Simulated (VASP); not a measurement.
# HgSe (I-4m2) in VASP: single point with HSE06

Aim: the single point of HgSe with HSE06.

Everything below comes from runs of VASP 6.6.1. Logs are shortened: lines on timing, memory, paths and dates and some standing lists are left out, and cuts for length are marked.

## Step 1: The cell of the first run

Symmetry: I-4m2, No. 119, tetragonal system. Conventional cell: a = 4.423 Å, b = 4.423 Å, c = 6.185 Å, α = 90.00°, β = 90.00°, γ = 90.00°. Hg (site symmetry -4m2) has 4 Se at 2.70 Å within 3.6 Å. Within 3.6 Å of Se (site symmetry -4m2) lie 4 Hg at 2.70 Å.

## Step 2: Single point, HSE06 (biaxial xy strain +1.1%)

File POSCAR:

```
HgSe
1.0
    0.0000000000      3.1276122096      3.0926650940
    3.1276122096      0.0000000000      3.0926650940
    3.1276122096      3.1276122096      0.0000000000
Hg Se
1 1
Direct
    0.0000000000      0.0000000000      0.0000000000
    0.2500000000      0.2500000000      0.2500000000
```

File INCAR.step1:

```
SYSTEM = HgSe
PREC = Accurate
ENCUT = 400
EDIFF = 1E-5
ISMEAR = -1
SIGMA = 0.02
LREAL = .FALSE.
LASPH = .TRUE.
NELM = 120
ALGO = Normal
ISIF = 2
LWAVE = .TRUE.
LCHARG = .FALSE.
GGA = PE
NBANDS = 16
GGA_COMPAT = .FALSE.
```

File INCAR.step2:

```
SYSTEM = HgSe
PREC = Accurate
ENCUT = 400
EDIFF = 1E-6
ISMEAR = -1
SIGMA = 0.02
LREAL = .FALSE.
LASPH = .TRUE.
NELM = 120
ALGO = Normal
ISIF = 2
LWAVE = .FALSE.
LCHARG = .FALSE.
GGA = PE
LHFCALC = .TRUE.
HFSCREEN = 0.2079
PRECFOCK = Normal
ISTART = 1
NBANDS = 16
GGA_COMPAT = .FALSE.
```

File KPOINTS:

```
Automatic mesh
0
G
  6 6 6
  0 0 0
```

Potentials or basis: VASP PAW PBE potentials, release 64 (Hg, Se).

On the command line:

```bash
cat potpaw_PBE.64/Hg/POTCAR potpaw_PBE.64/Se/POTCAR > POTCAR
cp INCAR.step1 INCAR
mpirun -np 1 vasp_std > vasp.out
cp INCAR.step2 INCAR
mpirun -np 1 vasp_std > vasp.out
```

OUTCAR:

```text
SYSTEM = HgSe
   PREC = Accurate
   ENCUT = 400
   EDIFF = 1E-6
   ISMEAR = -1
   LREAL = .FALSE.
   LASPH = .TRUE.
   NELM = 120
   ISIF = 2
   GGA = PE
   LHFCALC = .TRUE.
   HFSCREEN = 0.2079
   PRECFOCK = Normal
   ISTART = 1

 ion  position               nearest neighbor table
   1  0.000  0.000  0.000-   2 2.70   2 2.70   2 2.70   2 2.70
   2  0.250  0.250  0.250-   1 2.70   1 2.70   1 2.70   1 2.70

  LATTYP: Found a body centered tetragonal cell.
 ALAT       =     4.4231116047
 C/A-ratio  =     1.3984115123

  Lattice vectors:

 A1 = (   0.0000000000,  -3.1276122096,  -3.0926650940)
 A2 = (   0.0000000000,   3.1276122096,  -3.0926650940)
 A3 = (   3.1276122096,   0.0000000000,   3.0926650940)

Analysis of symmetry for initial positions (statically):
=====================================================================
 Subroutine PRICEL returns:
 Original cell was already a primitive cell.

 Routine SETGRP: Setting up the symmetry group for a
 body centered tetragonal supercell.

 Subroutine GETGRP returns: Found  8 space group operations
 (whereof  8 operations were pure point group operations)
 out of a pool of 16 trial point group operations.

The static configuration has the point symmetry D_2d.

Analysis of symmetry for dynamics (positions and initial velocities):
=====================================================================
 Subroutine PRICEL returns:
 Original cell was already a primitive cell.

 Routine SETGRP: Setting up the symmetry group for a
 body centered tetragonal supercell.

 Subroutine GETGRP returns: Found  8 space group operations
 (whereof  8 operations were pure point group operations)
 out of a pool of 16 trial point group operations.

The dynamic configuration has the point symmetry D_2d.

 Subroutine INISYM returns: Found  8 space group operations
 (whereof  8 operations are pure point group operations),
 and found     1 'primitive' translations

----------------------------------------------------------------------------------------

                                     Primitive cell

  volume of cell :      60.5046

  direct lattice vectors                    reciprocal lattice vectors
     0.000000000  3.127612210  3.092665094    -0.159866367  0.159866367  0.161672857
     3.127612210  0.000000000  3.092665094     0.159866367 -0.159866367  0.161672857
     3.127612210  3.127612210  0.000000000     0.159866367  0.159866367 -0.161672857

  length of vectors
     4.398469679  4.398469679  4.423111605     0.277943561  0.277943561  0.277943561

  position of ions in fractional coordinates (direct lattice)
     0.000000000  0.000000000  0.000000000
     0.250000000  0.250000000  0.250000000

  ion indices of the primitive-cell ions
   primitive index   ion index
                 1           1
                 2           2

----------------------------------------------------------------------------------------

 KPOINTS: Automatic mesh

Automatic generation of k-mesh.
 Grid dimensions read from file:
 generate k-points for:    6    6    6

 Generating k-lattice:

  Cartesian coordinates                     Fractional coordinates (reciprocal lattice)
    -0.026644394  0.026644394  0.026945476     0.166666667  0.000000000  0.000000000
     0.026644394 -0.026644394  0.026945476     0.000000000  0.166666667  0.000000000
     0.026644394  0.026644394 -0.026945476     0.000000000  0.000000000  0.166666667

  Length of vectors
     0.046323927  0.046323927  0.046323927

  Shift w.r.t. Gamma in fractional coordinates (k-lattice)
     0.000000000  0.000000000  0.000000000

 Subroutine IBZKPT returns following result:
 ===========================================

 Found     30 irreducible k-points:

 Following reciprocal coordinates:
            Coordinates               Weight
  0.000000  0.000000  0.000000      1.000000
  0.166667  0.000000  0.000000      8.000000
  0.333333 -0.000000  0.000000      8.000000
  0.500000 -0.000000  0.000000      4.000000
  0.166667  0.166667  0.000000      2.000000
  0.333333  0.166667  0.000000      8.000000
[... 16 lines left out ...]
  0.333333  0.000000  0.333333      4.000000
  0.500000 -0.000000  0.333333     16.000000
 [... further k-points ...]
   k-points           NKPTS =     30   k-points in BZ     NKDIM =    216   number of bands    NBANDS=     16
   number of dos      NEDOS =    301   number of ions     NIONS =      2
   total plane-waves  NPLWV =  27000
   dimension x,y,z NGX =    30 NGY =   30 NGZ =   30
   dimension x,y,z NGXF=    60 NGYF=   60 NGZF=   60
   ions per type =               1   1
   NGX,Y,Z   is equivalent  to a cutoff of  11.34, 11.34, 11.28 a.u.
   NGXF,Y,Z  is equivalent  to a cutoff of  22.68, 22.68, 22.55 a.u.
 SYSTEM =  HgSe
   PREC   = accura    normal or accurate (medium, high low for compatibility)
   ISTART =      1    job   : 0-new  1-cont  2-samecut
   ICHARG =      0    charge: 1-file 2-atom 10-const
   ISPIN  =      1    spin polarized calculation?
   LNONCOLLINEAR =      F non collinear calculations
   LSORBIT =      F    spin-orbit coupling
   LASPH  =      T    aspherical Exc in radial PAW
   ENCUT  =  400.0 eV  29.40 Ry    5.42 a.u.   7.17  7.17  7.21*2*pi/ulx,y,z
   NELM   =    120;   NELMIN=  2; NELMDL=  0     # of ELM steps
   EDIFF  = 0.1E-05   stopping-criterion for ELM
   LREAL  =      F    real-space projection
   EDIFFG = 0.1E-04   stopping-criterion for IOM
   NSW    =      0    number of steps for IOM
   IBRION =     -1    ionic relax: 0-MD 1-quasi-New 2-CG
   NFREE  =      0    steps in history (QN), initial steepest desc. (CG)
   ISIF   =      2    stress and relaxation
   ISYM   =      3    0-nonsym 1-usesym 2-fastsym
   POTIM  = 0.5000    time-step for ionic-motion
   TEBEG  =    0.0;   TEEND  =   0.0 temperature during run
   PSTRESS=    0.0 pullay stress
   NELECT =      18.0000    total number of electrons
   NUPDOWN=      -1.0000    fix difference up-down
   EMIN   =  10.00;   EMAX   =-10.00  energy-range for DOS
   EFERMI =   0.00;   METHOD = LEGACY
   ISMEAR =    -1;   SIGMA  =   0.02  broadening in eV -4-tet -1-fermi 0-gaus
   EFERMI_NEDOS =   21; number of points for ismear=-14 and -15
   IALGO  =     38    algorithm
   IMIX   =      1    mixing-type and parameters
     AMIX     =   0.40;   BMIX     =  1.00
     AMIX_MAG =   1.60;   BMIX_MAG =  1.00
  volume/ion in A,a.u.               =      30.25       204.15
  Fermi-wavevector in a.u.,A,eV,Ry     =   1.092872  2.065229 16.250390  1.194370
  Thomas-Fermi vector in A             =   2.229147
   LORBIT       =      0    0 simple, 1 ext, 2 COOP (PROOUT), +10 PAW based schemes
   GGA     = PE    functional components
   LHFCALC =     T    Hartree Fock is set to
   PRECFOCK=normal    Normal, Fast or Accurate (Low or Medium for compatibility)
   ENCUT4O =  -1.0   cutoff for four orbital integrals eV
   NKREDX  =     1    reduce k-point grid by
   NKREDY  =     1    reduce k-point grid by
   NKREDZ  =     1    reduce k-point grid by
   AEXX    =    0.2500 exact exchange contribution
   HFSCREEN=    0.2079 screening length (either q_TF or 0.3 A-1)
   HFSCREENC=   0.2079 screening length for correlation (either q_TF or 0.3 A-1)
   ENCUTFOCK=  -1.0 apply spherical cutoff to Coloumb kernel
   IVDW    =     0    specifies the selected vdW correction
   LEPSILON=     F    determine dielectric tensor
   LRPA    =     F    only Hartree local field effects (RPA)
 non-spin polarized calculation
  energy-cutoff  :      400.00
  volume of cell :       60.50
 maximum number of plane-waves:      1113
 NGX is ok and might be reduce to    30

 number of electron      18.0000005 magnetization

 Free energy of the ion-electron system (eV)
  ---------------------------------------------------
  ext. energy  EPLUGINS =         0.00000000
  ---------------------------------------------------
  free energy    TOTEN  =        -5.27663521 eV

  energy without entropy =       -5.27634264  energy(sigma->0) =       -5.27648893

 E-fermi :   0.5527     XC(G=0):  -7.2574

 val. band max:        0.5218241776   @ k =   0.0000   0.0000   0.0000
 cond. band min:       0.5648918026   @ k =   0.0000   0.0000   0.0000
 fundamental gap:      0.0430676250
 Fermi energy:         0.5526942180

 k-point     1 :       0.0000    0.0000    0.0000
  band No.  band energies     occupation
      1     -13.5899      2.00000
      2      -7.2420      2.00000
      3      -7.2420      2.00000
      4      -7.2376      2.00000
      5      -6.6190      2.00000
      6      -6.6109      2.00000
[... 8 lines left out ...]
     15      12.7172      0.00000
     16      12.8661      0.00000

 k-point     2 :       0.1667    0.0000    0.0000
  band No.  band energies     occupation
      1     -13.4823      2.00000
      2      -7.1977      2.00000
      3      -7.1945      2.00000
      4      -7.1576      2.00000
      5      -6.6198      2.00000
      6      -6.6136      2.00000
[... 8 lines left out ...]
     15      11.6862      0.00000
     16      11.7790      0.00000

 k-point     3 :       0.3333   -0.0000    0.0000
  band No.  band energies     occupation
      1     -13.2592      2.00000
      2      -7.1224      2.00000
      3      -7.1165      2.00000
      4      -6.7995      2.00000
      5      -6.6006      2.00000
      6      -6.5996      2.00000
[... 8 lines left out ...]
     15      12.0352      0.00000
     16      12.0372      0.00000

 k-point     4 :       0.5000   -0.0000    0.0000
  band No.  band energies     occupation
      1     -13.1437      2.00000
      2      -7.0942      2.00000
      3      -7.0865      2.00000
      4      -6.5800      2.00000
      5      -6.5772      2.00000
      6      -6.3147      2.00000
[... 8 lines left out ...]
     15      13.3273      0.00000
     16      13.3983      0.00000
[... 324 lines left out ...]
 k-point    22 :      -0.3333    0.5000    0.1667
  band No.  band energies     occupation
      1     -12.9937      2.00000
      2      -6.9652      2.00000
      3      -6.8942      2.00000
      4      -6.7400      2.00000
      5      -6.5803      2.00000
      6      -6.1098      2.00000
[... 8 lines left out ...]
     15      13.9932      0.00000
     16      14.0594      0.00000

 k-point    23 :       0.3333    0.0000    0.3333
  band No.  band energies     occupation
      1     -13.1502      2.00000
      2      -7.0385      2.00000
      3      -6.9470      2.00000
      4      -6.9308      2.00000
      5      -6.5896      2.00000
      6      -6.5476      2.00000
[... 8 lines left out ...]
     15      13.2255      0.00000
     16      15.1015      0.00000

 k-point    24 :       0.5000   -0.0000    0.3333
  band No.  band energies     occupation
      1     -13.0350      2.00000
      2      -7.0017      2.00000
      3      -6.8823      2.00000
      4      -6.8046      2.00000
      5      -6.5490      2.00000
      6      -6.3035      2.00000
[... 8 lines left out ...]
     15      13.6989      0.00000
     16      14.4200      0.00000

 [... further k-points ...]

------------------------ aborting loop because EDIFF is reached ----------------------------------------

  FORCE on cell =-STRESS in cart. coord.  units (eV):
  Direction    XX          YY          ZZ          XY          YZ          ZX
  --------------------------------------------------------------------------------------
  -------------------------------------------------------------------------------------
  Total       -0.4373695     -0.4373695     -0.3707141      0.0000000      0.0000000      0.0000000
  in kB      -11.5816477    -11.5816477     -9.8165971      0.0000000      0.0000000      0.0000000
  external PRESSURE =     -10.9932975 kB  Pullay stress =       0.0000000 kB

 VOLUME and BASIS-vectors are now :
 -----------------------------------------------------------------------------
  energy-cutoff  :      400.00
  volume of cell :       60.50
      direct lattice vectors                 reciprocal lattice vectors
     0.000000000  3.127612210  3.092665094    -0.159866367  0.159866367  0.161672857
     3.127612210  0.000000000  3.092665094     0.159866367 -0.159866367  0.161672857
     3.127612210  3.127612210  0.000000000     0.159866367  0.159866367 -0.161672857

 POSITION                                       TOTAL-FORCE (eV/Angst)
 -----------------------------------------------------------------------------------
      0.00000      0.00000      0.00000        -0.000000     -0.000000      0.000000
      1.56381      1.56381      1.54633         0.000000      0.000000     -0.000000
 -----------------------------------------------------------------------------------
    total drift:                                0.000008      0.000010      0.000001

  FREE ENERGIE OF THE ION-ELECTRON SYSTEM (eV)
  ---------------------------------------------------
  free  energy   TOTEN  =        -5.2766352070 eV

  energy  without entropy=       -5.2763426430  energy(sigma->0) =       -5.27648893
```

Wall time 1.6 h (1 thread of Intel Xeon 8259CL, shared host); peak memory 0.3 GiB.

Results:

```
Free energy            : -5.2766 eV
Pressure               : -1.1 GPa
Band gap on the k mesh : 0.04 eV
```

Stress tensor (GPa, compression positive):
```
-1.16  0.00  0.00
 0.00 -1.16  0.00
 0.00  0.00 -0.98
```

Caveat: the cell differs from its parent crystal (biaxial xy strain +1.1%); the PAW data sets were made with another functional, which shifts forces and pressure a little; spin-orbit coupling is left out, which moves the levels of the heavy elements.
